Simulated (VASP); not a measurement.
# H13C3S2 in VASP: notebook

The runs below take H13C3S2 through single point, with PBE+D3(BJ).

All numbers are computed with VASP 6.6.1; they aren't measurements. Logs are shortened: lines on timing, memory, paths and dates and some standing lists are left out, and cuts for length are marked.

## (1) The cell of the first run

The cell holds an amorphous packing of atoms, 36 atoms: a = 8.754 Å, b = 8.754 Å, c = 8.754 Å, α = 90.00°, β = 90.00°, γ = 90.00°.

## (2) Single point, PBE+D3(BJ)

INCAR reads:

```
SYSTEM = H13C3S2
PREC     = Accurate       ! precision mode
ENCUT    = 520            ! plane-wave cutoff, eV
EDIFF    = 1E-6           ! SCF threshold, eV
ISMEAR   = -1             ! smearing method
SIGMA    = 0.05           ! smearing width, eV
LREAL    = Auto         
LASPH    = .TRUE.         ! aspherical terms in the spheres
NELM     = 60             ! most SCF steps
ALGO     = Normal         ! electronic algorithm
ISIF     = 2              ! what is computed and relaxed
LWAVE    = .FALSE.        ! write WAVECAR
LCHARG   = .FALSE.        ! write CHGCAR
GGA      = PE             ! functional
IVDW     = 12             ! dispersion correction
NBANDS   = 61             ! bands
```

KPOINTS reads:

```
regular mesh
0
G
  1 1 1
  0 0 0
```

POSCAR reads:

```
H13C3S2
1.0
    8.7538210000      0.0000000000      0.0000000000
    0.0000000000      8.7538210000      0.0000000000
    0.0000000000      0.0000000000      8.7538210000
C H S
6 26 4
Direct
    0.7048807601     -0.0025360354      0.1196963018
    0.6036792390      0.1185539435      0.1752606091
    0.4047146954      0.4952351664      1.0067832093
    0.5697511978      0.4912026417      0.9519957056
    0.7318518393      0.1555891993      0.6711697669
    0.7056689873      0.0240466420      0.5601668117
    0.7486787770     -0.0830722949      0.2105480567
    0.6579983758     -0.0727339524      0.0234526157
    0.8187738817      0.0417189248      0.0715458998
    0.5341210427      0.1884320002      0.0987797214
    0.5303169896      0.0886812742      0.2723039459
    0.6687251202      0.2167624858      0.2375762538
    0.3485677854      0.6053013878      0.9816970212
    0.3334772324      0.4071250714      0.9476775913
    0.4089871155      0.4684125938      1.1281359306
    0.6380071057      0.3971979779      1.0002260727
    0.5691800186      0.4719196337      0.8255023720
    0.6106362010      0.6077917289      0.9824395541
    0.6454210110      0.1606155758      0.7595540279
    0.8340814828      0.1450223851      0.7353817264
    0.7324458656      0.2587555766      0.6079630826
    0.7844802858      0.0256573672      0.4642315624
    0.7161558364     -0.0961522974      0.6111616859
    0.5877890352      0.0287760054      0.5179224021
    0.1531445525      0.1628317508      0.8005075726
    0.1673097953     -0.0460370391      0.8012044112
   -0.1505057049      0.4268421755      1.0006030509
   -0.0489500528      0.6019657016      0.9810687242
    0.2380560443      0.1095178894      0.2300938070
    0.0618244307     -0.0205510257      0.1700857260
    1.1770174419      0.4393167281      0.4706630396
    1.0430873558      0.2623540052      0.5130445322
    0.2301280778      0.0662796281      0.8826774045
   -0.0110580283      0.4714055725      1.0432701331
    0.0986312149      0.0744703370      0.2854067955
    1.0788660175      0.3980775938      0.5779647539
```

Potentials or basis: VASP PAW PBE potentials, release 64 (C, H, S).

The run is started by

```sh
> cat potpaw_PBE.64/C/POTCAR potpaw_PBE.64/H/POTCAR potpaw_PBE.64/S/POTCAR > POTCAR
> mpirun -np 1 vasp_gam > vasp.out
```

OUTCAR:

```text
SYSTEM = H13C3S2
   PREC = Accurate
   ENCUT = 520
   EDIFF = 1E-6
   ISMEAR = -1
   LREAL = Auto
   LASPH = .TRUE.
   NELM = 60
   ISIF = 2
   GGA = PE
   IVDW = 12
 IVDW          = 12

 ion  position               nearest neighbor table
   1  0.705  0.997  0.120-   8 1.12   7 1.13   9 1.15   2 1.46
   2  0.604  0.119  0.175-  10 1.09  11 1.10  12 1.17   1 1.46
   3  0.405  0.495  0.007-  15 1.09  13 1.10  14 1.12   4 1.52
   4  0.570  0.491  0.952-  16 1.10  18 1.11  17 1.12   3 1.52
   5  0.732  0.156  0.671-  21 1.06  20 1.06  19 1.08   6 1.52
   6  0.706  0.024  0.560-  22 1.09  24 1.10  23 1.15   5 1.52
   7  0.749  0.917  0.211-   1 1.13
   8  0.658  0.927  0.023-   1 1.12
   9  0.819  0.042  0.072-   1 1.15
  10  0.534  0.188  0.099-   2 1.09
  11  0.530  0.089  0.272-   2 1.10
  12  0.669  0.217  0.238-   2 1.17
[... 18 lines left out ...]
  31  0.177  0.439  0.471-  36 1.32
  32  0.043  0.262  0.513-  36 1.35
  33  0.230  0.066  0.883-  25 1.30  26 1.33
  34  0.989  0.471  0.043-  28 1.31  27 1.33
  35  0.099  0.074  0.285-  30 1.35  29 1.35
  36  0.079  0.398  0.578-  31 1.32  32 1.35

  LATTYP: Found a simple cubic cell.
 ALAT       =     8.7538210000

  Lattice vectors:

 A1 = (   8.7538210000,   0.0000000000,   0.0000000000)
 A2 = (   0.0000000000,   8.7538210000,   0.0000000000)
 A3 = (   0.0000000000,   0.0000000000,   8.7538210000)

Analysis of symmetry for initial positions (statically):
=====================================================================
 Subroutine PRICEL returns:
 Original cell was already a primitive cell.

 Routine SETGRP: Setting up the symmetry group for a
 simple cubic supercell.

 Subroutine GETGRP returns: Found  1 space group operations
 (whereof  1 operations were pure point group operations)
 out of a pool of 48 trial point group operations.

The static configuration has the point symmetry C_1 .

Analysis of symmetry for dynamics (positions and initial velocities):
=====================================================================
 Subroutine PRICEL returns:
 Original cell was already a primitive cell.

 Routine SETGRP: Setting up the symmetry group for a
 simple cubic supercell.

 Subroutine GETGRP returns: Found  1 space group operations
 (whereof  1 operations were pure point group operations)
 out of a pool of 48 trial point group operations.

The dynamic configuration has the point symmetry C_1 .

 Subroutine INISYM returns: Found  1 space group operations
 (whereof  1 operations are pure point group operations),
 and found     1 'primitive' translations

[... 143 lines left out ...]
   NFREE  =      0    steps in history (QN), initial steepest desc. (CG)
   ISIF   =      2    stress and relaxation
   ISYM   =      2    0-nonsym 1-usesym 2-fastsym
   POTIM  = 0.5000    time-step for ionic-motion
   TEBEG  =    0.0;   TEEND  =   0.0 temperature during run
   PSTRESS=    0.0 pullay stress
   NELECT =      74.0000    total number of electrons
   NUPDOWN=      -1.0000    fix difference up-down
   EMIN   =  10.00;   EMAX   =-10.00  energy-range for DOS
   EFERMI =   0.00;   METHOD = LEGACY
   ISMEAR =    -1;   SIGMA  =   0.05  broadening in eV -4-tet -1-fermi 0-gaus
   EFERMI_NEDOS =   21; number of points for ismear=-14 and -15
   IALGO  =     38    algorithm
   IMIX   =      4    mixing-type and parameters
     AMIX     =   0.40;   BMIX     =  1.00
     AMIX_MAG =   1.60;   BMIX_MAG =  1.00
  volume/ion in A,a.u.               =      18.63       125.74
  Fermi-wavevector in a.u.,A,eV,Ry     =   0.785153  1.483724  8.387523  0.616466
  Thomas-Fermi vector in A             =   1.889431
   LORBIT       =      0    0 simple, 1 ext, 2 COOP (PROOUT), +10 PAW based schemes
   GGA     = PE    functional components
   LHFCALC =     F    Hartree Fock is set to
   AEXX    =    0.0000 exact exchange contribution
   IVDW    =    12    specifies the selected vdW correction
   LEPSILON=     F    determine dielectric tensor
   LRPA    =     F    only Hartree local field effects (RPA)
 non-spin polarized calculation
  energy-cutoff  :      520.00
  volume of cell :      670.80
 maximum number of plane-waves:      8971
 NGX is ok and might be reduce to    70
   NGX = 33   NGY = 33   NGZ = 33

 number of electron      73.9999997 magnetization

 Free energy of the ion-electron system (eV)
  ---------------------------------------------------
  ext. energy  EPLUGINS =         0.00000000
  ---------------------------------------------------
  free energy    TOTEN  =      -165.60902372 eV

  energy without entropy =     -165.60902372  energy(sigma->0) =     -165.60902372

 E-fermi :  -2.4002     XC(G=0):  -5.0741

 val. band max:       -3.6195036191   @ k =   0.0000   0.0000   0.0000
 cond. band min:       0.5806633815   @ k =   0.0000   0.0000   0.0000
 fundamental gap:      4.2001670006
 Fermi energy:        -2.4001640768

 k-point     1 :       0.0000    0.0000    0.0000
  band No.  band energies     occupation
      1     -16.5387      2.00000
      2     -16.4211      2.00000
      3     -16.3614      2.00000
      4     -16.2646      2.00000
      5     -16.1375      2.00000
      6     -16.0859      2.00000
[... 41 lines left out ...]
     48       2.8888      0.00000
     49       3.1160      0.00000
 [bands above 49 left out]

------------------------ aborting loop because EDIFF is reached ----------------------------------------

 Edisp (eV)   -1.19377

 E8    (eV) :    -0.2988

  FORCE on cell =-STRESS in cart. coord.  units (eV):
  Direction    XX          YY          ZZ          XY          YZ          ZX
  --------------------------------------------------------------------------------------
  -------------------------------------------------------------------------------------
  Total       2.10480    -0.52468     1.68670    -0.30046    -2.14527    -1.73779
  in kB       5.02723    -1.25319     4.02861    -0.71762    -5.12388    -4.15063
  external pressure =        2.60 kB  Pullay stress =        0.00 kB

 VOLUME and BASIS-vectors are now :
 -----------------------------------------------------------------------------
  energy-cutoff  :      520.00
  volume of cell :      670.80
      direct lattice vectors                 reciprocal lattice vectors
     8.753821000  0.000000000  0.000000000     0.114235829  0.000000000  0.000000000
     0.000000000  8.753821000  0.000000000     0.000000000  0.114235829  0.000000000
     0.000000000  0.000000000  8.753821000     0.000000000  0.000000000  0.114235829

 POSITION                                       TOTAL-FORCE (eV/Angst)
 -----------------------------------------------------------------------------------
      6.17040      8.73162      1.04780         2.486081     -1.485680     -1.313087
      5.28450      1.03780      1.53420        -0.001820      3.163006      2.442397
      3.54280      4.33520      0.05938        -0.498141     -1.144971     -0.433006
      4.98750      4.29990      8.33360        -0.403589      0.708022     -1.153537
      6.40650      1.36200      5.87530        -0.610991     -1.250338     -0.015686
      6.17730      0.21050      4.90360        -0.354314     -1.500221      0.809287
[... 28 lines left out ...]
      0.86340      0.65190      2.49840        -0.111668      0.000098      0.302128
      0.69038      3.48470      5.05940        -0.515797     -0.147862      0.761166
 -----------------------------------------------------------------------------------
    total drift:                               -0.020558      0.014887     -0.021560

  FREE ENERGIE OF THE ION-ELECTRON SYSTEM (eV)
  ---------------------------------------------------
  free  energy   TOTEN  =      -166.8027914131 eV

  energy  without entropy=     -166.8027914130  energy(sigma->0) =     -166.80279141
```

OSZICAR:

```text
N       E                     dE             d eps       ncg     rms          rms(c)
DAV:   1     0.511748405434E+03    0.51175E+03   -0.30440E+04   122   0.984E+02
DAV:   2    -0.910262418268E+02   -0.60277E+03   -0.57418E+03   167   0.200E+02
DAV:   3    -0.179464488422E+03   -0.88438E+02   -0.87951E+02   156   0.847E+01
DAV:   4    -0.182507040043E+03   -0.30426E+01   -0.30341E+01   164   0.188E+01
DAV:   5    -0.182580296715E+03   -0.73257E-01   -0.73203E-01   172   0.275E+00    0.292E+01
DAV:   6    -0.168509620227E+03    0.14071E+02   -0.22705E+01   156   0.134E+01    0.162E+01
DAV:   7    -0.166005959963E+03    0.25037E+01   -0.85743E+00   156   0.862E+00    0.649E+00
DAV:   8    -0.165622549603E+03    0.38341E+00   -0.10306E+00   156   0.319E+00    0.173E+00
DAV:   9    -0.165601059736E+03    0.21490E-01   -0.11899E-01   164   0.127E+00    0.783E-01
DAV:  10    -0.165608491354E+03   -0.74316E-02   -0.39841E-02   132   0.707E-01    0.454E-01
DAV:  11    -0.165607657003E+03    0.83435E-03   -0.11465E-02   140   0.391E-01    0.217E-01
DAV:  12    -0.165608367583E+03   -0.71058E-03   -0.10637E-03   148   0.127E-01    0.142E-01
DAV:  13    -0.165608955997E+03   -0.58841E-03   -0.71354E-04   132   0.124E-01    0.520E-02
DAV:  14    -0.165608994302E+03   -0.38305E-04   -0.51524E-04   132   0.116E-01    0.492E-02
DAV:  15    -0.165609030389E+03   -0.36088E-04   -0.44074E-04   132   0.796E-02    0.282E-02
DAV:  16    -0.165609024500E+03    0.58892E-05   -0.65343E-05   148   0.294E-02    0.150E-02
DAV:  17    -0.165609023722E+03    0.77833E-06   -0.70273E-06   148   0.939E-03
   1 F= -.16680279E+03 E0= -.16680279E+03  d E =-.704764E-10
```

stdout:

```text
POSCAR found type information on POSCAR C H S
 POSCAR found :  3 types and      36 ions
 scaLAPACK will be used
 LDA part: xc-table for (Slater+PW92), standard interpolation
 POSCAR, INCAR and KPOINTS ok, starting setup
 FFT: planning ... GRIDC
 FFT: planning ... GRID_SOFT
 FFT: planning ... GRID
 WAVECAR not read
 entering main loop
```

Wall time 1.7 min (1 thread of Intel Xeon Platinum 8259CL at 2.50GHz (Skylake/Cascade Lake), shared host); peak memory 0.63 GiB.

What came out:

* Free energy: -166.8028 eV
* Pressure: 0.3 GPa
* Largest force: 3.996 eV/Å
* Band gap on the k mesh: 4.20 eV
* Dispersion energy per atom: -0.033 eV

Forces in eV/Å, atoms in the order of the input:
```
C    2.486 -1.486 -1.313
C   -0.002  3.163  2.442
C   -0.498 -1.145 -0.433
C   -0.404  0.708 -1.154
C   -0.611 -1.250 -0.016
C   -0.354 -1.500  0.809
H   -0.721  0.480 -0.435
H   -0.012  0.236  0.617
H   -1.205 -0.063  0.299
H   -0.087 -0.546 -0.702
H   -0.363 -0.617 -0.214
H   -0.200 -1.200 -0.800
H    0.177 -0.087  0.294
H    0.270  0.272  0.419
H   -0.597  0.240  0.412
H   -0.161  0.295  0.248
H    0.352  0.445  0.527
H    0.734 -0.692 -0.323
H   -0.679  0.059  0.145
H    1.418 -0.076  0.391
H    0.031  1.324 -0.458
H    0.172  0.149 -0.312
H    0.014  1.238 -0.184
H    0.021  0.037 -0.242
H   -0.651  1.246 -0.714
H   -0.013 -0.496 -0.139
H   -0.326 -0.490  0.044
H    0.067  1.178 -0.424
H   -0.062 -0.100 -0.119
H    0.176  0.086 -0.078
H    0.386 -0.007 -0.582
H    0.117  0.184 -0.153
S    0.754 -0.763  0.703
S    0.400 -0.677  0.379
S   -0.112  0.000  0.302
S   -0.516 -0.148  0.761
```

Levels at points of the mesh, in eV from the valence-band top:
```tsv
k point	band 33	band 34	band 35	band 36	band 37	band 38	band 39	band 40	band 41	band 42
(0.00, 0.00, 0.00)	-1.59	-0.51	-0.28	-0.13	0.00	4.20	5.10	5.19	5.52	5.63
```

Caveat: the k points lie up to 0.72 Å⁻¹ apart.

## (3) Single point, PBE+D3(BJ)

INCAR reads:

```
SYSTEM = H13C3S2
PREC = Accurate
ENCUT = 520
EDIFF = 1E-7
ISMEAR = -1
SIGMA = 0.05
LREAL = Auto
LASPH = .TRUE.
NELM = 80
ALGO = Normal
ISIF = 2
LWAVE = .FALSE.
LCHARG = .FALSE.
GGA = PE
IVDW = 12
NBANDS = 61
```

KPOINTS reads:

```
Automatic mesh
0
G
  1 1 1
  0 0 0
```

POSCAR reads:

```
H13C3S2
1.0
    8.7538210000      0.0000000000      0.0000000000
    0.0000000000      8.7538210000      0.0000000000
    0.0000000000      0.0000000000      8.7538210000
C H S
6 26 4
Direct
    0.6918692991     -0.0013594064      0.1152525280
    0.5758399675      0.1086268499      0.1913450138
    0.4090785041      0.5078125312      1.0248553175
    0.5773935748      0.4986736649      0.9619456464
    0.7494327334      0.1301831509      0.6951021731
    0.6886364252      0.0224130697      0.5725728228
    0.7484845760     -0.0739448522      0.2005752688
    0.6383840839     -0.0640063351      0.0259201096
    0.7892781906      0.0714887819      0.0622699505
    0.5156262619      0.1823089597      0.1083526839
    0.4783625345      0.0538850406      0.2583900219
    0.6334148254      0.1833370822      0.2840702363
    0.3715520342      0.6317698294      1.0339713366
    0.3325404986      0.4342789280      0.9606776287
    0.4330337575      0.4833432166      1.1503547993
    0.6225738452      0.3817989881      0.9738375962
    0.5855728601      0.5336069815      0.8419866022
    0.6405202939      0.5828883181      1.0268658681
    0.7262314365      0.0950899042      0.8148213220
    0.8730016298      0.1426234327      0.6844896646
    0.6893561109      0.2380903151      0.6787321788
    0.7188632256      0.0764694640      0.4633862173
    0.7389573079     -0.0911373445      0.5895139962
    0.5676835293      0.0085676872      0.5702881062
    0.2145348871      0.1468158876      0.7717087201
    0.2834305157     -0.0458999561      0.7600109712
   -0.0969176774      0.3953130867      0.9459526303
   -0.1545610768      0.5669638436      1.0387007000
    0.2095199342      0.0249148343      0.3686847149
    0.1371401129     -0.0400282345      0.1728273859
    1.1190998765      0.3665827757      0.4376146142
    0.9857523932      0.3477224403      0.6110588736
    0.2411746825      0.0419131257      0.8762345038
   -0.0211678991      0.4956349919      1.0264774662
    0.0819870546      0.0511548043      0.2837960703
    1.1109320147      0.4261339134      0.5826598465
```

Potentials or basis: VASP PAW PBE potentials, release 64 (C, H, S).

The run is started by

```sh
> cat potpaw_PBE.64/C/POTCAR potpaw_PBE.64/H/POTCAR potpaw_PBE.64/S/POTCAR > POTCAR
> mpirun -np 1 vasp_gam > vasp.out
```

Wall time 2.1 min (1 thread of Intel Xeon Platinum 8259CL at 2.50GHz (Skylake/Cascade Lake), shared host); peak memory 0.63 GiB.

Results (log left out):

```yaml
Free_energy: -166.8838 eV
Pressure: -0.3 GPa
Largest_force: 2.924 eV/Å
Band_gap_on_the_k_mesh: 4.31 eV
Dispersion_energy_per_atom: -0.032 eV
```

Forces on the atoms (eV/Å):
```
C    1.102  2.207  0.742
C   -0.238  0.432  1.529
C    2.094  1.397  1.488
C   -1.456  0.121 -0.441
C   -0.808 -0.140  0.544
C    1.282  0.068  0.239
H   -0.178 -0.194 -0.110
H   -0.353 -0.821 -0.765
H   -1.162 -0.883  0.521
H    0.367 -0.034  0.078
H    0.945 -0.039 -0.704
H   -0.571 -0.649 -1.361
H    0.006 -1.040 -0.678
H   -0.447 -0.143  0.324
H   -1.111 -0.554 -0.975
H    0.082  0.279  0.108
H   -0.004 -0.086 -0.176
H    0.555  0.090  0.338
H    0.000 -0.106 -0.408
H    0.189  0.175 -0.059
H    0.259  0.567  0.135
H    0.182 -0.619 -0.145
H    0.112 -0.058 -0.491
H   -1.167  0.033  0.298
H   -0.301  1.019 -0.411
H    0.235 -0.667 -0.220
H   -0.298 -1.043 -0.697
H   -0.326  0.563  0.249
H   -0.242  0.104 -0.066
H   -0.092  0.019 -0.112
H   -0.005  0.207  0.474
H   -0.766 -0.412  0.190
S    0.114 -0.303  0.537
S    0.902  0.442  0.443
S    0.295 -0.083  0.252
S    0.803  0.154 -0.670
```

Stress tensor (GPa, compression positive):
```
-0.31  0.15  0.04
 0.15  0.07  0.05
 0.04  0.05 -0.53
```

Levels at points of the mesh, in eV from the valence-band top:
| k point | band 33 | band 34 | band 35 | band 36 | band 37 | band 38 | band 39 | band 40 | band 41 | band 42 |
| --- | --- | --- | --- | --- | --- | --- | --- | --- | --- | --- |
| (0.00, 0.00, 0.00) | -1.72 | -0.26 | -0.25 | -0.17 | 0.00 | 4.31 | 4.99 | 5.40 | 5.62 | 5.68 |

Caveat: the k points lie up to 0.72 Å⁻¹ apart.

(Part 1 of 2 ends here.)
